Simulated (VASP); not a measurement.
# MoS2 in VASP: single point with r2SCAN+rVV10

Aim: the single point of MoS2 with r2SCAN+rVV10.

All numbers are computed with VASP 6.6.1; they aren't measurements. Logs are shortened: lines on timing, memory, paths and dates and some standing lists are left out, and cuts for length are marked.

## 1. The cell of the first run

The cell holds a sheet with vacuum, 3 atoms: a = 3.172 Å, b = 3.172 Å, c = 30.040 Å, α = 90.00°, β = 90.00°, γ = 120.00°.

## 2. Single point, r2SCAN+rVV10

The input, POSCAR:

```
MoS2
1.0
    3.1722942575      0.0000000000      0.0000000000
   -1.5861471287      2.7472874153      0.0000000000
    0.0000000000      0.0000000000     30.0399999981
S Mo
2 1
Direct
    0.6666666667      0.3333333333      0.2331688146
    0.6666666667      0.3333333333      0.3367379764
    0.3333333333      0.6666666667      0.2849533955
```

The input, INCAR.step1:

```
ALGO = Normal
DIPOL = 0.5 0.5 0.285
EDIFF = 1E-5
ENCUT = 440
GGA = PE
GGA_COMPAT = F
IDIPOL = 3
ISMEAR = 0
LASPH = T
LCHARG = F
LDIPOL = T
LREAL = F
LWAVE = T
NBANDS = 20
NELM = 120
NELMDL = -8
PREC = Accurate
SIGMA = 0.03
```

The input, INCAR.step2:

```
ALGO = Normal
BPARAM = 11.95
CPARAM = 0.0093
DIPOL = 0.5 0.5 0.285
EDIFF = 1E-6
ENCUT = 440
GGA_COMPAT = F
IDIPOL = 3
ISIF = 2
ISMEAR = 0
ISTART = 1
IVDW_NL = 2
LASPH = T
LCHARG = F
LDIPOL = T
LMIXTAU = T
LREAL = F
LUSE_VDW = T
LWAVE = F
METAGGA = R2SCAN
NBANDS = 20
NELM = 120
PREC = Accurate
SIGMA = 0.03
```

The input, KPOINTS:

```
k-points
0
Gamma
  12 12 1
```

Potentials or basis: VASP PAW PBE potentials, release 64 (S, Mo_sv).

Command:

```bash
$ cat potpaw_PBE.64/S/POTCAR potpaw_PBE.64/Mo_sv/POTCAR > POTCAR
$ cp INCAR.step1 INCAR
$ mpirun -np 1 vasp_std > vasp.out
$ cp INCAR.step2 INCAR
$ mpirun -np 1 vasp_std > vasp.out
```

OUTCAR:

```text
BPARAM = 11.95
   EDIFF = 1E-6
   ENCUT = 440
   ISIF = 2
   ISMEAR = 0
   ISTART = 1
   IVDW_NL = 2
   LASPH = T
   LREAL = F
   METAGGA = R2SCAN
   NELM = 120
   PREC = Accurate

 ion  position               nearest neighbor table
   1  0.667  0.333  0.233-   3 2.40   3 2.40   3 2.40
   2  0.667  0.333  0.337-   3 2.40   3 2.40   3 2.40
   3  0.333  0.667  0.285-   1 2.40   2 2.40   1 2.40   2 2.40   1 2.40   2 2.40

  LATTYP: Found a hexagonal cell.
 ALAT       =     3.1722942575
 C/A-ratio  =     9.4694872416

  Lattice vectors:

 A1 = (   3.1722942575,   0.0000000000,   0.0000000000)
 A2 = (  -1.5861471287,   2.7472874153,   0.0000000000)
 A3 = (   0.0000000000,   0.0000000000,  30.0399999981)

Analysis of symmetry for initial positions (statically):
=====================================================================
 Subroutine PRICEL returns:
 Original cell was already a primitive cell.

 Routine SETGRP: Setting up the symmetry group for a
 hexagonal supercell.

 Subroutine GETGRP returns: Found 12 space group operations
 (whereof  6 operations were pure point group operations)
 out of a pool of 24 trial point group operations.

The static configuration has the point symmetry C_3v.
 The point group associated with its full space group is D_3h.

Analysis of symmetry for dynamics (positions and initial velocities):
=====================================================================
 Subroutine PRICEL returns:
 Original cell was already a primitive cell.

 Routine SETGRP: Setting up the symmetry group for a
 hexagonal supercell.

 Subroutine GETGRP returns: Found 12 space group operations
 (whereof  6 operations were pure point group operations)
 out of a pool of 24 trial point group operations.

The dynamic configuration has the point symmetry C_3v.
 The point group associated with its full space group is D_3h.

 Subroutine INISYM returns: Found 12 space group operations
 (whereof  6 operations are pure point group operations),
 and found     1 'primitive' translations

----------------------------------------------------------------------------------------

                                     Primitive cell

  volume of cell :     261.8047

  direct lattice vectors                    reciprocal lattice vectors
     3.172294257  0.000000000  0.000000000     0.315229269  0.181997703  0.000000000
    -1.586147129  2.747287415  0.000000000     0.000000000  0.363995407  0.000000000
     0.000000000  0.000000000 30.039999998     0.000000000  0.000000000  0.033288948

  length of vectors
     3.172294257  3.172294257 30.039999998     0.363995407  0.363995407  0.033288948

  position of ions in fractional coordinates (direct lattice)
     0.666666667  0.333333333  0.233168815
     0.666666667  0.333333333  0.336737976
     0.333333333  0.666666667  0.284953395

  ion indices of the primitive-cell ions
   primitive index   ion index
                 1           1
                 2           2
                 3           3

----------------------------------------------------------------------------------------

 KPOINTS: k-points

Automatic generation of k-mesh.
 Grid dimensions read from file:
 generate k-points for:   12   12    1

 Generating k-lattice:

  Cartesian coordinates                     Fractional coordinates (reciprocal lattice)
     0.026269106  0.015166475  0.000000000     0.083333333  0.000000000  0.000000000
     0.000000000  0.030332951  0.000000000     0.000000000  0.083333333  0.000000000
     0.000000000  0.000000000  0.033288948     0.000000000  0.000000000  1.000000000

  Length of vectors
     0.030332951  0.030332951  0.033288948

  Shift w.r.t. Gamma in fractional coordinates (k-lattice)
     0.000000000  0.000000000  0.000000000

 Subroutine IBZKPT returns following result:
 ===========================================

 Found     19 irreducible k-points:

 Following reciprocal coordinates:
            Coordinates               Weight
  0.000000  0.000000  0.000000      1.000000
  0.083333 -0.000000  0.000000      6.000000
  0.166667  0.000000  0.000000      6.000000
  0.250000  0.000000  0.000000      6.000000
  0.333333  0.000000  0.000000      6.000000
  0.416667  0.000000  0.000000      6.000000
[... 11 lines left out ...]
  0.333333  0.250000  0.000000     12.000000
  0.333333  0.333333  0.000000      2.000000
   k-points           NKPTS =     19   k-points in BZ     NKDIM =     19   number of bands    NBANDS=     20
   number of dos      NEDOS =    301   number of ions     NIONS =      3
   total plane-waves  NPLWV = 120960
   dimension x,y,z NGX =    24 NGY =   24 NGZ =  210
   dimension x,y,z NGXF=    48 NGYF=   48 NGZF=  420
   ions per type =               2   1
   NGX,Y,Z   is equivalent  to a cutoff of  12.58, 12.58, 11.62 a.u.
   NGXF,Y,Z  is equivalent  to a cutoff of  25.15, 25.15, 23.24 a.u.
 SYSTEM =  unknown system
   PREC   = accura    normal or accurate (medium, high low for compatibility)
   ISTART =      1    job   : 0-new  1-cont  2-samecut
   ICHARG =      0    charge: 1-file 2-atom 10-const
   ISPIN  =      1    spin polarized calculation?
   LNONCOLLINEAR =      F non collinear calculations
   LSORBIT =      F    spin-orbit coupling
   LASPH  =      T    aspherical Exc in radial PAW
   ENCUT  =  440.0 eV  32.34 Ry    5.69 a.u.   5.43  5.43 51.38*2*pi/ulx,y,z
   NELM   =    120;   NELMIN=  2; NELMDL=  0     # of ELM steps
   EDIFF  = 0.1E-05   stopping-criterion for ELM
   LREAL  =      F    real-space projection
   EDIFFG = 0.1E-04   stopping-criterion for IOM
   NSW    =      0    number of steps for IOM
   IBRION =     -1    ionic relax: 0-MD 1-quasi-New 2-CG
   NFREE  =      0    steps in history (QN), initial steepest desc. (CG)
   ISIF   =      2    stress and relaxation
   ISYM   =      2    0-nonsym 1-usesym 2-fastsym
   POTIM  = 0.5000    time-step for ionic-motion
   TEBEG  =    0.0;   TEEND  =   0.0 temperature during run
   PSTRESS=    0.0 pullay stress
   NELECT =      26.0000    total number of electrons
   NUPDOWN=      -1.0000    fix difference up-down
   EMIN   =  10.00;   EMAX   =-10.00  energy-range for DOS
   EFERMI =   0.00;   METHOD = LEGACY
   ISMEAR =     0;   SIGMA  =   0.03  broadening in eV -4-tet -1-fermi 0-gaus
   EFERMI_NEDOS =   21; number of points for ismear=-14 and -15
   IALGO  =     38    algorithm
   IMIX   =      4    mixing-type and parameters
     AMIX     =   0.40;   BMIX     =  1.00
     AMIX_MAG =   1.60;   BMIX_MAG =  1.00
  volume/ion in A,a.u.               =      87.27       588.92
  Fermi-wavevector in a.u.,A,eV,Ry     =   0.758124  1.432646  7.819971  0.574752
  Thomas-Fermi vector in A             =   1.856624
   LORBIT       =      0    0 simple, 1 ext, 2 COOP (PROOUT), +10 PAW based schemes
   METAGGA = R2SCAN    functional components
   LHFCALC =     F    Hartree Fock is set to
   AEXX    =    0.0000 exact exchange contribution
   IVDW_NL    =     2    kernel type
   BPARAM     =11.9500
   IVDW    =     0    specifies the selected vdW correction
   LEPSILON=     F    determine dielectric tensor
   LRPA    =     F    only Hartree local field effects (RPA)
 non-spin polarized calculation
 Gauss-broadening in eV      SIGMA  =   0.03
  energy-cutoff  :      440.00
  volume of cell :      261.80
 maximum number of plane-waves:      5587
 NGX is ok and might be reduce to    24
   NGX = 11   NGY = 11   NGZ =103

 dipolmoment           0.000000      0.000000      0.000000 electrons x Angstroem

 number of electron      25.9999998 magnetization

 dipolmoment           0.000000      0.000000     -0.000001 electrons x Angstroem

 Free energy of the ion-electron system (eV)
  ---------------------------------------------------
  ext. energy  EPLUGINS =         0.00000000
  ---------------------------------------------------
  free energy    TOTEN  =       -44.34999916 eV

  energy without entropy =      -44.34999916  energy(sigma->0) =      -44.34999916

 E-fermi :  -3.2264     XC(G=0):  -2.5765

 val. band max:       -3.5118446191   @ k =   0.0000   0.0000   0.0000
 cond. band min:      -1.7311863093   @ k =   0.3333   0.3333   0.0000
 fundamental gap:      1.7806583098
 Fermi energy:        -3.2264000608

 k-point     1 :       0.0000    0.0000    0.0000
  band No.  band energies     occupation
      1     -66.3112      2.00000
      2     -39.7338      2.00000
      3     -39.5099      2.00000
      4     -39.5099      2.00000
      5     -18.3410      2.00000
      6     -16.9393      2.00000
[... 12 lines left out ...]
     19       2.5850      0.00000
     20       2.8193      0.00000

 k-point     2 :       0.0833   -0.0000    0.0000
  band No.  band energies     occupation
      1     -66.3083      2.00000
      2     -39.7281      2.00000
      3     -39.5384      2.00000
      4     -39.5163      2.00000
      5     -18.2324      2.00000
      6     -16.8965      2.00000
[... 12 lines left out ...]
     19       2.7226      0.00000
     20       2.9693      0.00000

 k-point     3 :       0.1667    0.0000    0.0000
  band No.  band energies     occupation
      1     -66.3003      2.00000
      2     -39.7124      2.00000
      3     -39.6156      2.00000
      4     -39.5338      2.00000
      5     -17.9238      2.00000
      6     -16.7753      2.00000
[... 12 lines left out ...]
     19       3.1284      0.00000
     20       3.3858      0.00000

 k-point     4 :       0.2500    0.0000    0.0000
  band No.  band energies     occupation
      1     -66.2895      2.00000
      2     -39.7198      2.00000
      3     -39.6909      2.00000
      4     -39.5577      2.00000
      5     -17.4678      2.00000
      6     -16.5978      2.00000
[... 314 lines left out ...]
 k-point    18 :       0.3333    0.2500    0.0000
  band No.  band energies     occupation
      1     -66.2637      2.00000
      2     -39.8525      2.00000
      3     -39.7253      2.00000
      4     -39.6398      2.00000
      5     -16.1641      2.00000
      6     -16.0665      2.00000
[... 12 lines left out ...]
     19       5.2060      0.00000
     20       6.3980      0.00000

 k-point    19 :       0.3333    0.3333    0.0000
  band No.  band energies     occupation
      1     -66.2622      2.00000
      2     -39.8218      2.00000
      3     -39.7734      2.00000
      4     -39.6369      2.00000
      5     -16.0817      2.00000
      6     -16.0253      2.00000
[... 12 lines left out ...]
     19       4.6171      0.00000
     20       6.7107      0.00000

------------------------ aborting loop because EDIFF is reached ----------------------------------------

 vacuum level on the upper side and lower side of the slab       (xc-potential included)         0.032         0.029

  FORCE on cell =-STRESS in cart. coord.  units (eV):
  Direction    XX          YY          ZZ          XY          YZ          ZX
  --------------------------------------------------------------------------------------
  -------------------------------------------------------------------------------------
  Total        0.0323720      0.0323720     -0.0068066      0.0000000      0.0000000     -0.0000000
  in kB        0.1981082      0.1981082     -0.0416544      0.0000000      0.0000000     -0.0000000
  external PRESSURE =       0.1181874 kB  Pullay stress =       0.0000000 kB

 VOLUME and BASIS-vectors are now :
 -----------------------------------------------------------------------------
  energy-cutoff  :      440.00
  volume of cell :      261.80
      direct lattice vectors                 reciprocal lattice vectors
     3.172294257  0.000000000  0.000000000     0.315229269  0.181997703  0.000000000
    -1.586147129  2.747287415  0.000000000     0.000000000  0.363995407  0.000000000
     0.000000000  0.000000000 30.039999998     0.000000000  0.000000000  0.033288948

 POSITION                                       TOTAL-FORCE (eV/Angst)
 -----------------------------------------------------------------------------------
      1.58615      0.91576      7.00439         0.000000     -0.000000     -0.015606
      1.58615      0.91576     10.11561         0.000000      0.000000      0.015606
     -0.00000      1.83152      8.56000        -0.000000      0.000000      0.000000
 -----------------------------------------------------------------------------------
    total drift:                                0.000000      0.000001     -0.000223

  FREE ENERGIE OF THE ION-ELECTRON SYSTEM (eV)
  ---------------------------------------------------
  free  energy   TOTEN  =       -44.3499991627 eV

  energy  without entropy=      -44.3499991627  energy(sigma->0) =      -44.34999916

 vacuum level on the upper side and lower side of the slab         2.666         2.665
```

It took 18 min on 1 thread of Intel Xeon 8481C, shared host; peak memory 0.84 GiB.

What came out:

```
Free energy            : -44.3500 eV
Largest force          : 0.016 eV/Å
Band gap on the k mesh : 1.78 eV (least direct gap 1.82 eV)
```

Forces on the atoms (eV/Å):
```
S    0.000  0.000 -0.016
S    0.000  0.000  0.016
Mo   0.000  0.000  0.000
```

Caveat: the PAW data sets were made with another functional, which shifts forces and pressure a little.
